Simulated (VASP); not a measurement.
# ZrSe2 (P-3m1) in VASP: single point with HSE06

Aim: the single point of ZrSe2 with HSE06.

Everything below comes from runs of VASP 6.6.1. Logs are shortened: lines on timing, memory, paths and dates and some standing lists are left out, and cuts for length are marked.

**1. The cell of the first run**

It takes space group P-3m1 (No. 164, trigonal). The conventional cell has a = 3.788 Å, b = 3.788 Å, c = 6.180 Å, α = 90.00°, β = 90.00°, γ = 120.00°. Zr (site symmetry -3m) has 6 Se at 2.69 Å within 3.5 Å. Within 3.5 Å of Se (site symmetry 3m) lie 3 Zr at 2.69 Å.

**2. Single point, HSE06**

File POSCAR:

```
ZrSe2
1.0
    3.7881123247      0.0000000000      0.0000000000
   -1.8940561623      3.2806015056      0.0000000000
    0.0000000000      0.0000000000      6.1800627135
Zr Se
1 2
Direct
    0.0000000000      0.0000000000      0.0000000000
    0.3333333333      0.6666666667      0.2538098215
    0.6666666667      0.3333333333      0.7461901785
```

File INCAR.step1:

```
ALGO     = Normal         # electronic algorithm
EDIFF    = 1E-5           # SCF threshold, eV
ENCUT    = 400            # plane-wave cutoff, eV
GGA      = PE             # functional
GGA_COMPAT= False        
ISIF     = 2              # what is computed and relaxed
ISMEAR   = 0              # smearing method
LASPH    = True           # aspherical terms in the spheres
LCHARG   = False          # write CHGCAR
LREAL    = False          # projectors in reciprocal space
LWAVE    = True           # write WAVECAR
NBANDS   = 19             # bands
NELM     = 120            # most SCF steps
PREC     = Accurate       # precision mode
SIGMA    = 0.01           # smearing width, eV
```

File INCAR.step2:

```
ALGO     = Normal         # electronic algorithm
EDIFF    = 1E-6           # SCF threshold, eV
ENCUT    = 400            # plane-wave cutoff, eV
GGA      = PE             # functional
GGA_COMPAT= False        
HFSCREEN = 0.2079         # screening, 1/A
ISIF     = 2              # what is computed and relaxed
ISMEAR   = 0              # smearing method
ISTART   = 1            
LASPH    = True           # aspherical terms in the spheres
LCHARG   = False          # write CHGCAR
LHFCALC  = True           # exact exchange
LREAL    = False          # projectors in reciprocal space
LWAVE    = False          # write WAVECAR
NBANDS   = 19             # bands
NELM     = 120            # most SCF steps
PREC     = Accurate       # precision mode
PRECFOCK = Normal       
SIGMA    = 0.01           # smearing width, eV
```

File KPOINTS:

```
k-points
0
Gamma
  6 6 4
```

Potentials or basis: VASP PAW PBE potentials, release 64 (Zr_sv, Se).

Started as:

```bash
cat potpaw_PBE.64/Zr_sv/POTCAR potpaw_PBE.64/Se/POTCAR > POTCAR
cp INCAR.step1 INCAR
mpirun -np 1 vasp_std > vasp.out
cp INCAR.step2 INCAR
mpirun -np 1 vasp_std > vasp.out
```

OUTCAR:

```text
EDIFF = 1E-6
   ENCUT = 400
   GGA = PE
   HFSCREEN = 0.2079
   ISIF = 2
   ISMEAR = 0
   ISTART = 1
   LASPH = True
   LHFCALC = True
   LREAL = False
   NELM = 120
   PREC = Accurate
   PRECFOCK = Normal

 ion  position               nearest neighbor table
   1  0.000  0.000  0.000-   2 2.69   3 2.69   2 2.69   3 2.69   3 2.69   2 2.69
   2  0.333  0.667  0.254-   1 2.69   1 2.69   1 2.69
   3  0.667  0.333  0.746-   1 2.69   1 2.69   1 2.69

  LATTYP: Found a hexagonal cell.
 ALAT       =     3.7881123247
 C/A-ratio  =     1.6314359723

  Lattice vectors:

 A1 = (   3.7881123247,   0.0000000000,   0.0000000000)
 A2 = (  -1.8940561623,   3.2806015056,   0.0000000000)
 A3 = (   0.0000000000,   0.0000000000,   6.1800627135)

Analysis of symmetry for initial positions (statically):
=====================================================================
 Subroutine PRICEL returns:
 Original cell was already a primitive cell.

 Routine SETGRP: Setting up the symmetry group for a
 hexagonal supercell.

 Subroutine GETGRP returns: Found 12 space group operations
 (whereof 12 operations were pure point group operations)
 out of a pool of 24 trial point group operations.

The static configuration has the point symmetry D_3d.

Analysis of symmetry for dynamics (positions and initial velocities):
=====================================================================
 Subroutine PRICEL returns:
 Original cell was already a primitive cell.

 Routine SETGRP: Setting up the symmetry group for a
 hexagonal supercell.

 Subroutine GETGRP returns: Found 12 space group operations
 (whereof 12 operations were pure point group operations)
 out of a pool of 24 trial point group operations.

The dynamic configuration has the point symmetry D_3d.

 Subroutine INISYM returns: Found 12 space group operations
 (whereof 12 operations are pure point group operations),
 and found     1 'primitive' translations

----------------------------------------------------------------------------------------

                                     Primitive cell

  volume of cell :      76.8014

  direct lattice vectors                    reciprocal lattice vectors
[... 90 lines left out ...]
   EDIFFG = 0.1E-04   stopping-criterion for IOM
   NSW    =      0    number of steps for IOM
   IBRION =     -1    ionic relax: 0-MD 1-quasi-New 2-CG
   NFREE  =      0    steps in history (QN), initial steepest desc. (CG)
   ISIF   =      2    stress and relaxation
   ISYM   =      3    0-nonsym 1-usesym 2-fastsym
   POTIM  = 0.5000    time-step for ionic-motion
   TEBEG  =    0.0;   TEEND  =   0.0 temperature during run
   PSTRESS=    0.0 pullay stress
   NELECT =      24.0000    total number of electrons
   NUPDOWN=      -1.0000    fix difference up-down
   EMIN   =  10.00;   EMAX   =-10.00  energy-range for DOS
   EFERMI =   0.00;   METHOD = LEGACY
   ISMEAR =     0;   SIGMA  =   0.01  broadening in eV -4-tet -1-fermi 0-gaus
   EFERMI_NEDOS =   21; number of points for ismear=-14 and -15
   IALGO  =     38    algorithm
   IMIX   =      1    mixing-type and parameters
     AMIX     =   0.40;   BMIX     =  1.00
     AMIX_MAG =   1.60;   BMIX_MAG =  1.00
  volume/ion in A,a.u.               =      25.60       172.76
  Fermi-wavevector in a.u.,A,eV,Ry     =   1.110935  2.099364 16.792007  1.234178
  Thomas-Fermi vector in A             =   2.247493
   LORBIT       =      0    0 simple, 1 ext, 2 COOP (PROOUT), +10 PAW based schemes
   GGA     = PE    functional components
   LHFCALC =     T    Hartree Fock is set to
   PRECFOCK=normal    Normal, Fast or Accurate (Low or Medium for compatibility)
   ENCUT4O =  -1.0   cutoff for four orbital integrals eV
   NKREDX  =     1    reduce k-point grid by
   NKREDY  =     1    reduce k-point grid by
   NKREDZ  =     1    reduce k-point grid by
   AEXX    =    0.2500 exact exchange contribution
   HFSCREEN=    0.2079 screening length (either q_TF or 0.3 A-1)
   HFSCREENC=   0.2079 screening length for correlation (either q_TF or 0.3 A-1)
   ENCUTFOCK=  -1.0 apply spherical cutoff to Coloumb kernel
   IVDW    =     0    specifies the selected vdW correction
   LEPSILON=     F    determine dielectric tensor
   LRPA    =     F    only Hartree local field effects (RPA)
 non-spin polarized calculation
 Gauss-broadening in eV      SIGMA  =   0.01
  energy-cutoff  :      400.00
  volume of cell :       76.80
 maximum number of plane-waves:      1406
 NGX is ok and might be reduce to    28

 number of electron      24.0000000 magnetization

 Free energy of the ion-electron system (eV)
  ---------------------------------------------------
  ext. energy  EPLUGINS =         0.00000000
  ---------------------------------------------------
  free energy    TOTEN  =       -23.32891260 eV

  energy without entropy =      -23.32891260  energy(sigma->0) =      -23.32891260

 E-fermi :   4.1016     XC(G=0):  -7.8974

 val. band max:        3.8928964882   @ k =   0.0000   0.0000   0.0000
 cond. band min:       4.8573766729   @ k =   0.5000   0.0000   0.5000
 fundamental gap:      0.9644801848
 Fermi energy:         4.1016124038

 k-point     1 :       0.0000    0.0000    0.0000
  band No.  band energies     occupation
      1     -49.1637      2.00000
      2     -25.8150      2.00000
      3     -25.6790      2.00000
      4     -25.6790      2.00000
      5     -10.6482      2.00000
      6      -9.2173      2.00000
[... 505 lines left out ...]
      6      -9.2749      2.00000
[... 11 lines left out ...]
     18      12.3756      0.00000
     19      12.3756      0.00000

------------------------ aborting loop because EDIFF is reached ----------------------------------------

  FORCE on cell =-STRESS in cart. coord.  units (eV):
  Direction    XX          YY          ZZ          XY          YZ          ZX
  --------------------------------------------------------------------------------------
  -------------------------------------------------------------------------------------
  Total        0.0046870      0.0046870      0.2370210      0.0000000      0.0000000      0.0000000
  in kB        0.0977779      0.0977779      4.9445666      0.0000000      0.0000000      0.0000000
  external PRESSURE =       1.7133742 kB  Pullay stress =       0.0000000 kB

 VOLUME and BASIS-vectors are now :
 -----------------------------------------------------------------------------
  energy-cutoff  :      400.00
  volume of cell :       76.80
      direct lattice vectors                 reciprocal lattice vectors
     3.788112325  0.000000000  0.000000000     0.263983724  0.152411074  0.000000000
    -1.894056162  3.280601506  0.000000000     0.000000000  0.304822149  0.000000000
     0.000000000  0.000000000  6.180062713     0.000000000  0.000000000  0.161810656

 POSITION                                       TOTAL-FORCE (eV/Angst)
 -----------------------------------------------------------------------------------
      0.00000      0.00000      0.00000         0.000000      0.000000      0.000000
     -0.00000      2.18707      1.56856         0.000000      0.000000     -0.153696
      1.89406      1.09353      4.61150        -0.000000      0.000000      0.153696
 -----------------------------------------------------------------------------------
    total drift:                                0.000000     -0.000000      0.000000

  FREE ENERGIE OF THE ION-ELECTRON SYSTEM (eV)
  ---------------------------------------------------
  free  energy   TOTEN  =       -23.3289126001 eV

  energy  without entropy=      -23.3289126001  energy(sigma->0) =      -23.32891260
```

OSZICAR.step1:

```text
N       E                     dE             d eps       ncg     rms          rms(c)
DAV:   1     0.143263529281E+03    0.14326E+03   -0.10138E+04   912   0.941E+02
DAV:   2    -0.131236139918E+02   -0.15639E+03   -0.15244E+03  1202   0.245E+02
DAV:   3    -0.209739357749E+02   -0.78503E+01   -0.78068E+01  1444   0.497E+01
DAV:   4    -0.211765257377E+02   -0.20259E+00   -0.20214E+00  1267   0.675E+00
DAV:   5    -0.211800319862E+02   -0.35062E-02   -0.35050E-02  1274   0.833E-01    0.130E+01
DAV:   6    -0.196111828635E+02    0.15688E+01   -0.50425E+00   974   0.121E+01    0.519E+00
DAV:   7    -0.195533807838E+02    0.57802E-01   -0.41279E-01  1045   0.347E+00    0.262E+00
DAV:   8    -0.195523309196E+02    0.10499E-02   -0.86895E-02  1118   0.169E+00    0.477E-01
DAV:   9    -0.195532419949E+02   -0.91108E-03   -0.10149E-02  1047   0.663E-01    0.248E-01
DAV:  10    -0.195535215015E+02   -0.27951E-03   -0.88776E-04  1136   0.224E-01    0.971E-02
DAV:  11    -0.195535005556E+02    0.20946E-04   -0.38302E-05  1128   0.399E-02    0.287E-02
DAV:  12    -0.195535114187E+02   -0.10863E-04   -0.30373E-05   994   0.305E-02    0.104E-02
DAV:  13    -0.195535117657E+02   -0.34705E-06   -0.54120E-07   591   0.386E-03
   1 F= -.19553512E+02 E0= -.19553512E+02  d E =-.243876E-30
```

It took 1.7 h on 1 thread of Oxide Virtual Turin-like, shared host; peak memory 0.27 GiB.

What came out:

* Free energy: -23.3289 eV
* Pressure: 0.2 GPa
* Largest force: 0.154 eV/Å
* Band gap on the k mesh: 0.96 eV (least direct gap 1.80 eV)

Forces on the atoms (eV/Å):
```
Zr   0.000  0.000  0.000
Se   0.000  0.000 -0.154
Se   0.000  0.000  0.154
```

Caveat: the PAW data sets were made with another functional, which shifts forces and pressure a little; this functional lacks dispersion, which binds layers or chains, so the pressure and a relaxed spacing across them are unreliable.
